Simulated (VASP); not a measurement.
# Al3Cu in VASP: further runs

Runs on Al3Cu. Level: PBEsol. Tasks: single point.

Everything below comes from runs of VASP 6.6.1. Logs are shortened: lines on timing, memory, paths and dates and some standing lists are left out, and cuts for length are marked.

## 1. The cell of the first run

It takes space group P4/mmm (No. 123, tetragonal). The conventional cell has a = 2.797 Å, b = 2.797 Å, c = 7.563 Å, α = 90.00°, β = 90.00°, γ = 90.00°. Within 3.4 Å of Cu (site symmetry 4/mmm) lie 8 Al at 2.61 Å and 4 Cu at 2.80 Å. Al (site symmetry 4mm) has 4 Cu at 2.61 Å and 8 Al at 2.80 to 2.86 Å within 3.4 Å. Within 3.7 Å of Al (site symmetry 4/mmm) lie 12 Al at 2.80 to 2.86 Å.

## 2. Single point, PBEsol (volume scaled by 1.02)

Input file INCAR:

```
PREC = Accurate
ENCUT = 520
EDIFF = 1E-6
ISMEAR = -1
SIGMA = 0.05
LREAL = F
LASPH = T
NELM = 80
ALGO = Fast
ISIF = 2
LWAVE = F
LCHARG = F
GGA = PS
NBANDS = 18
```

Input file KPOINTS:

```
Automatic mesh
0
Gamma
  10 10 4
```

Input file POSCAR:

```
Al3Cu
1.0
    2.7968060016      0.0000000000      0.0000000000
    0.0000000000      2.7968060016      0.0000000000
    0.0000000000      0.0000000000      7.5631624986
Cu Al
1 3
Direct
    0.0000000000      0.0000000000      0.0000000000
    0.5000000000      0.5000000000      0.7738844900
    0.5000000000      0.5000000000      0.2261155100
    0.0000000000      0.0000000000      0.5000000000
```

Potentials or basis: VASP PAW PBE potentials, release 64 (Cu, Al).

Launch:

```console
cat potpaw_PBE.64/Cu/POTCAR potpaw_PBE.64/Al/POTCAR > POTCAR
mpirun -np 1 vasp_std > vasp.out
```

OUTCAR:

```text
PREC = Accurate
   ENCUT = 520
   EDIFF = 1E-6
   ISMEAR = -1
   LREAL = F
   LASPH = T
   NELM = 80
   ISIF = 2
   GGA = PS

 ion  position               nearest neighbor table
   1  0.000  0.000  0.000-   2 2.61   3 2.61   2 2.61   3 2.61   2 2.61   3 2.61   2 2.61   3 2.61

   2  0.500  0.500  0.774-   1 2.61   1 2.61   1 2.61   1 2.61   4 2.86   4 2.86   4 2.86   4 2.86

   3  0.500  0.500  0.226-   1 2.61   1 2.61   1 2.61   1 2.61   4 2.86   4 2.86   4 2.86   4 2.86

   4  0.000  0.000  0.500-   2 2.86   3 2.86   2 2.86   3 2.86   2 2.86   3 2.86   2 2.86   3 2.86

  LATTYP: Found a simple tetragonal cell.
 ALAT       =     2.7968060016
 C/A-ratio  =     2.7042141980

  Lattice vectors:

 A1 = (   2.7968060016,   0.0000000000,   0.0000000000)
 A2 = (   0.0000000000,   2.7968060016,   0.0000000000)
 A3 = (   0.0000000000,   0.0000000000,   7.5631624986)

Analysis of symmetry for initial positions (statically):
=====================================================================
 Subroutine PRICEL returns:
 Original cell was already a primitive cell.

 Routine SETGRP: Setting up the symmetry group for a
 simple tetragonal supercell.

 Subroutine GETGRP returns: Found 16 space group operations
 (whereof 16 operations were pure point group operations)
 out of a pool of 16 trial point group operations.

The static configuration has the point symmetry D_4h.

Analysis of symmetry for dynamics (positions and initial velocities):
=====================================================================
 Subroutine PRICEL returns:
 Original cell was already a primitive cell.

 Routine SETGRP: Setting up the symmetry group for a
 simple tetragonal supercell.

 Subroutine GETGRP returns: Found 16 space group operations
 (whereof 16 operations were pure point group operations)
 out of a pool of 16 trial point group operations.

The dynamic configuration has the point symmetry D_4h.

 Subroutine INISYM returns: Found 16 space group operations
 (whereof 16 operations are pure point group operations),
 and found     1 'primitive' translations

----------------------------------------------------------------------------------------

                                     Primitive cell

  volume of cell :      59.1600

  direct lattice vectors                    reciprocal lattice vectors
     2.796806002  0.000000000  0.000000000     0.357550720  0.000000000  0.000000000
[... 91 lines left out ...]
   LREAL  =      F    real-space projection
   EDIFFG = 0.1E-04   stopping-criterion for IOM
   NSW    =      0    number of steps for IOM
   IBRION =     -1    ionic relax: 0-MD 1-quasi-New 2-CG
   NFREE  =      0    steps in history (QN), initial steepest desc. (CG)
   ISIF   =      2    stress and relaxation
   ISYM   =      2    0-nonsym 1-usesym 2-fastsym
   POTIM  = 0.5000    time-step for ionic-motion
   TEBEG  =    0.0;   TEEND  =   0.0 temperature during run
   PSTRESS=    0.0 pullay stress
   NELECT =      20.0000    total number of electrons
   NUPDOWN=      -1.0000    fix difference up-down
   EMIN   =  10.00;   EMAX   =-10.00  energy-range for DOS
   EFERMI =   0.00;   METHOD = LEGACY
   ISMEAR =    -1;   SIGMA  =   0.05  broadening in eV -4-tet -1-fermi 0-gaus
   EFERMI_NEDOS =   21; number of points for ismear=-14 and -15
   IALGO  =     68    algorithm
   IMIX   =      4    mixing-type and parameters
     AMIX     =   0.40;   BMIX     =  1.00
     AMIX_MAG =   1.60;   BMIX_MAG =  1.00
  volume/ion in A,a.u.               =      14.79        99.81
  Fermi-wavevector in a.u.,A,eV,Ry     =   1.140448  2.155134 17.696029  1.300621
  Thomas-Fermi vector in A             =   2.277150
   LORBIT       =      0    0 simple, 1 ext, 2 COOP (PROOUT), +10 PAW based schemes
   GGA     = PS    functional components
   LHFCALC =     F    Hartree Fock is set to
   AEXX    =    0.0000 exact exchange contribution
   IVDW    =     0    specifies the selected vdW correction
   LEPSILON=     F    determine dielectric tensor
   LRPA    =     F    only Hartree local field effects (RPA)
 non-spin polarized calculation
 RMM-DIIS sequential band-by-band and
  energy-cutoff  :      520.00
  volume of cell :       59.16
 maximum number of plane-waves:      1624
 NGX is ok and might be reduce to    24
   NGX = 11   NGY = 11   NGZ = 29

 number of electron      20.0000009 magnetization

 Free energy of the ion-electron system (eV)
  ---------------------------------------------------
  ext. energy  EPLUGINS =         0.00000000
  ---------------------------------------------------
  free energy    TOTEN  =       -16.98695204 eV

  energy without entropy =      -16.97738007  energy(sigma->0) =      -16.98216605

 E-fermi :   8.3169     XC(G=0): -10.9172

 val. band max:        8.3110942737   @ k =   0.3000   0.0000   0.2500
 cond. band min:       8.3658925673   @ k =   0.5000   0.2000   0.5000
 fundamental gap:      0.0547982936
 Fermi energy:         8.3168564228

 k-point     1 :       0.0000    0.0000    0.0000
  band No.  band energies     occupation
      1      -2.8458      2.00000
      2      -0.4384      2.00000
      3      -0.0686      2.00000
      4       3.9105      2.00000
      5       3.9975      2.00000
      6       4.7639      2.00000
[... 481 lines left out ...]
      5       4.0512      2.00000
      6       4.5568      2.00000
[... 10 lines left out ...]
     17      17.0302      0.00000
     18      17.3089      0.00000

 [... further k-points ...]

------------------------ aborting loop because EDIFF is reached ----------------------------------------

  FORCE on cell =-STRESS in cart. coord.  units (eV):
  Direction    XX          YY          ZZ          XY          YZ          ZX
  --------------------------------------------------------------------------------------
  -------------------------------------------------------------------------------------
  Total       -0.4117010     -0.4117010     -0.0296924      0.0000000      0.0000000     -0.0000000
  in kB      -11.1497310    -11.1497310     -0.8041331      0.0000000      0.0000000     -0.0000000
  external PRESSURE =      -7.7011984 kB  Pullay stress =       0.0000000 kB

 VOLUME and BASIS-vectors are now :
 -----------------------------------------------------------------------------
  energy-cutoff  :      520.00
  volume of cell :       59.16
      direct lattice vectors                 reciprocal lattice vectors
     2.796806002  0.000000000  0.000000000     0.357550720  0.000000000  0.000000000
     0.000000000  2.796806002  0.000000000     0.000000000  0.357550720  0.000000000
     0.000000000  0.000000000  7.563162499     0.000000000  0.000000000  0.132219822

 POSITION                                       TOTAL-FORCE (eV/Angst)
 -----------------------------------------------------------------------------------
      0.00000      0.00000      0.00000        -0.000000      0.000000      0.000000
      1.39840      1.39840      5.85301        -0.000000     -0.000000      0.214380
      1.39840      1.39840      1.71015         0.000000     -0.000000     -0.214380
      0.00000      0.00000      3.78158        -0.000000      0.000000      0.000000
 -----------------------------------------------------------------------------------
    total drift:                                0.000000      0.000000     -0.000000

  FREE ENERGIE OF THE ION-ELECTRON SYSTEM (eV)
  ---------------------------------------------------
  free  energy   TOTEN  =       -16.9869520393 eV

  energy  without entropy=      -16.9773800659  energy(sigma->0) =      -16.98216605
```

stdout:

```text
POSCAR found type information on POSCAR CuAl
 POSCAR found :  2 types and       4 ions
 scaLAPACK will be used
 -----------------------------------------------------------------------------
|                                                                             |
|                                                                             |
|     You enforced a specific xc type in the INCAR file but a different       |
|     I HOPE YOU KNOW WHAT YOU ARE DOING!                                     |
|                                                                             |
 -----------------------------------------------------------------------------

 LDA part: xc-table for (Slater+PW92), standard interpolation
 POSCAR, INCAR and KPOINTS ok, starting setup
 FFT: planning ... GRIDC
 FFT: planning ... GRID_SOFT
 FFT: planning ... GRID
 WAVECAR not read
 entering main loop
```

It took 34 s on 1 thread of Intel Xeon 6975P-C (Granite Rapids), shared host; peak memory 0.21 GiB.

What came out:

* Free energy: -16.9870 eV
* Pressure: -0.8 GPa
* Largest force: 0.214 eV/Å
* Band gap on the k mesh: zero (band 10 reaches 12.60 eV, above the bottom of band 11 at 6.48 eV)

Forces in eV/Å, atoms in the order of the input:
```
Cu   0.000  0.000  0.000
Al   0.000  0.000  0.214
Al   0.000  0.000 -0.214
Al   0.000  0.000  0.000
```

Caveat: the PAW data sets were made with another functional, which shifts forces and pressure a little.

## 3. Single point, PBEsol (volume scaled by 1.04)

Input file INCAR:

```
SYSTEM = Al3Cu
  ALGO = Normal
  EDIFF = 1E-7
  ENCUT = 520
  GGA = PS
  ISIF = 2
  ISMEAR = -1
  LASPH = .TRUE.
  LCHARG = .FALSE.
  LREAL = .FALSE.
  LWAVE = .FALSE.
  NBANDS = 18
  NELM = 60
  PREC = Accurate
  SIGMA = 0.05
```

Input file KPOINTS:

```
k-points
0
G
  10 10 4
  0 0 0
```

Input file POSCAR:

```
Al3Cu
1.0
    2.8149675884      0.0000000000      0.0000000000
    0.0000000000      2.8149675884      0.0000000000
    0.0000000000      0.0000000000      7.6122753195
Cu Al
1 3
Direct
    0.0000000000      0.0000000000      0.0000000000
    0.5000000000      0.5000000000      0.7738844900
    0.5000000000      0.5000000000      0.2261155100
    0.0000000000      0.0000000000      0.5000000000
```

Potentials or basis: VASP PAW PBE potentials, release 64 (Cu, Al).

Launch:

```console
cat potpaw_PBE.64/Cu/POTCAR potpaw_PBE.64/Al/POTCAR > POTCAR
mpirun -np 1 vasp_std > vasp.out
```

It took 31 s on 1 thread of Intel Xeon 6975P-C (Granite Rapids), shared host; peak memory 0.21 GiB.

Results (log left out):

| Quantity | Value |
| --- | --- |
| Free energy | -16.9747 eV |
| Pressure | -2.6 GPa |
| Largest force | 0.240 eV/Å |
| Band gap on the k mesh | zero (band 10 reaches 12.33 eV, above the bottom of band 11 at 6.28 eV) |

Forces in eV/Å, atoms in the order of the input:
```
Cu   0.000  0.000  0.000
Al   0.000  0.000  0.240
Al   0.000  0.000 -0.240
Al   0.000  0.000  0.000
```

Stress tensor (GPa, compression positive):
```
-2.94  0.00  0.00
 0.00 -2.94  0.00
 0.00  0.00 -1.96
```

Levels at points of the mesh, in eV from the Fermi level:
| k point | band 6 | band 7 | band 8 | band 9 | band 10 | band 11 | band 12 | band 13 | band 14 | band 15 |
| --- | --- | --- | --- | --- | --- | --- | --- | --- | --- | --- |
| (0.00, 0.00, 0.00) | -3.49 | -3.49 | -3.11 | -1.66 | 0.64 | 6.20 | 6.34 | 6.34 | 7.82 | 8.66 |
| (0.50, 0.00, 0.00) | -3.90 | -3.56 | -3.55 | -3.39 | -2.37 | -1.82 | 2.73 | 3.79 | 4.07 | 5.14 |
| (0.50, 0.50, 0.00) | -2.52 | -2.52 | -0.61 | -0.50 | 0.22 | 0.22 | 0.44 | 0.44 | 0.72 | 1.79 |
| (0.00, 0.00, 0.50) | -3.49 | -3.49 | -3.39 | -3.11 | 4.24 | 5.68 | 6.20 | 6.83 | 6.83 | 7.12 |
| (0.50, 0.00, 0.50) | -4.09 | -3.55 | -3.39 | -2.55 | -0.94 | -0.91 | 0.10 | 0.75 | 8.71 | 8.73 |
| (0.50, 0.50, 0.50) | -1.74 | -1.74 | -1.72 | -1.72 | -0.66 | -0.66 | 0.60 | 1.44 | 3.29 | 3.29 |

Caveat: the PAW data sets were made with another functional, which shifts forces and pressure a little.

## 4. Single point, PBEsol (volume scaled by 1.06)

Input file INCAR:

```
  ALGO = Normal
  EDIFF = 1E-6
  ENCUT = 520
  GGA = PS
  ISIF = 2
  ISMEAR = -1
  LASPH = True
  LCHARG = False
  LREAL = False
  LWAVE = False
  NBANDS = 18
  NELM = 60
  PREC = Accurate
  SIGMA = 0.05
```

Input file KPOINTS:

```
k-points
0
Gamma
  10 10 4
```

Input file POSCAR:

```
Al3Cu
1.0
    2.8328978017      0.0000000000      0.0000000000
    0.0000000000      2.8328978017      0.0000000000
    0.0000000000      0.0000000000      7.6607624569
Cu Al
1 3
Direct
    0.0000000000      0.0000000000      0.0000000000
    0.5000000000      0.5000000000      0.7738844900
    0.5000000000      0.5000000000      0.2261155100
    0.0000000000      0.0000000000      0.5000000000
```

Launch:

```console
cat potpaw_PBE.64/Cu/POTCAR potpaw_PBE.64/Al/POTCAR > POTCAR
mpirun -np 1 vasp_std > vasp.out
```

Wall time 26 s (1 thread of Intel Xeon 6975P-C (Granite Rapids), shared host); peak memory 0.21 GiB.

It converged, with:

- Free energy: -16.9499 eV
- Pressure: -4.0 GPa
- Largest force: 0.263 eV/Å
- Band gap on the k mesh: zero (band 10 reaches 12.08 eV, above the bottom of band 11 at 6.09 eV)

Forces on the atoms (eV/Å):
```
Cu   0.000  0.000  0.000
Al   0.000  0.000  0.263
Al   0.000  0.000 -0.263
Al   0.000  0.000  0.000
```

Stress tensor (GPa, compression positive):
```
-4.33  0.00  0.00
 0.00 -4.33  0.00
 0.00  0.00 -3.39
```

Levels at points of the mesh, in eV from the Fermi level:
```
           k point  band 6  band 7  band 8  band 9  band 10  band 11  band 12  band 13  band 14  band 15
(0.00, 0.00, 0.00)   -3.42   -3.42   -3.06   -1.63     0.62     6.18     6.25     6.25     7.79     8.54
(0.50, 0.00, 0.00)   -3.83   -3.50   -3.49   -3.33    -2.35    -1.80     2.72     3.73     4.02     5.07
(0.50, 0.50, 0.00)   -2.48   -2.48   -0.60   -0.52     0.24     0.24     0.44     0.44     0.76     1.68
(0.00, 0.00, 0.50)   -3.42   -3.42   -3.33   -3.06     4.19     5.62     6.18     6.73     6.73     7.03
(0.50, 0.00, 0.50)   -4.01   -3.49   -3.33   -2.51    -0.91    -0.90     0.11     0.71     8.59     8.66
(0.50, 0.50, 0.50)   -1.69   -1.69   -1.69   -1.69    -0.66    -0.66     0.61     1.35     3.30     3.30
```

Caveat: the PAW data sets were made with another functional, which shifts forces and pressure a little.

## 5. Single point, PBEsol (atoms moved at random)

Input file INCAR:

```
ALGO = Fast
EDIFF = 1E-6
ENCUT = 520
GGA = PS
ISIF = 2
ISMEAR = -1
LASPH = T
LCHARG = F
LREAL = F
LWAVE = F
NBANDS = 18
NELM = 60
PREC = Accurate
SIGMA = 0.05
```

KPOINTS is that of step 4.

Input file POSCAR:

```
Al3Cu
1.0
    2.7784054294      0.0000000000      0.0000000000
    0.0000000000      2.7784054294      0.0000000000
    0.0000000000      0.0000000000      7.5134034100
Cu Al
1 3
Direct
   -0.0095260000      0.0067810000     -0.0042260000
    0.4950120000      0.4991830000      0.7718730000
    0.5002860000      0.4999770000      0.2306830000
    0.0044660000     -0.0056050000      0.4977400000
```

Launch:

```console
cat potpaw_PBE.64/Cu/POTCAR potpaw_PBE.64/Al/POTCAR > POTCAR
mpirun -np 1 vasp_std > vasp.out
```

Wall time 90 s (1 thread of Intel Xeon 6975P-C (Granite Rapids), shared host); peak memory 0.32 GiB.

Results (log left out):

| Quantity | Value |
| --- | --- |
| Free energy | -16.9631 eV |
| Pressure | 1.2 GPa |
| Largest force | 0.559 eV/Å |
| Band gap on the k mesh | zero (band 10 reaches 12.88 eV, above the bottom of band 11 at 6.76 eV) |

Forces on the atoms (eV/Å):
```
Cu   0.048 -0.055  0.216
Al   0.001  0.029  0.200
Al  -0.026  0.009 -0.559
Al  -0.023  0.017  0.143
```

Stress tensor (GPa, compression positive):
```
 0.63 -0.01 -0.02
-0.01  0.63 -0.02
-0.02 -0.02  2.41
```

Levels at points of the mesh, in eV from the Fermi level:
```
           k point  band 8  band 9  band 10  band 11  band 12  band 13
(0.00, 0.00, 0.00)   -3.16   -1.74     0.70     6.15     6.50     6.50
(0.50, 0.00, 0.00)   -3.62   -3.45    -2.42    -1.78     2.75     3.86
(0.00, 0.50, 0.00)   -3.62   -3.45    -2.42    -1.78     2.75     3.86
(0.50, 0.50, 0.00)   -0.72   -0.52     0.18     0.19     0.41     0.41
(0.00, 0.00, 0.50)   -3.49   -3.16     4.34     5.81     6.14     6.94
(0.50, 0.00, 0.50)   -3.45   -2.60    -0.99    -0.89     0.10     0.84
(0.00, 0.50, 0.50)   -3.45   -2.60    -0.99    -0.89     0.09     0.84
(0.50, 0.50, 0.50)   -1.75   -1.75    -0.77    -0.71     0.59     1.65
```

Caveat: the cell differs from its parent crystal (atoms moved at random); the PAW data sets were made with another functional, which shifts forces and pressure a little.

## 6. Summary

| cell | gap on the mesh (eV) | pressure (GPa) | largest force (eV/Å) |
| --- | --- | --- | --- |
| a = 2.797, b = 2.797, c = 7.563 Å, 4 atoms | none | -0.8 | 0.21 |
| a = 2.815, b = 2.815, c = 7.612 Å, 4 atoms | none | -2.6 | 0.24 |
| a = 2.833, b = 2.833, c = 7.661 Å, 4 atoms | none | -4.0 | 0.26 |
| a = 2.778, b = 2.778, c = 7.513 Å, 4 atoms | none | 1.2 | 0.56 |

Alike in all rows: task single point; level PBEsol; potentials or basis VASP PAW PBE potentials, release 64 (Cu, Al); no spin polarisation; k mesh 10 × 10 × 4; cutoff (eV) 520; smearing fermi-dirac 0.05 eV.

Caveats: the PAW data sets were made with another functional, which shifts forces and pressure a little.

Absolute energies hang on the potentials; compare differences alone.
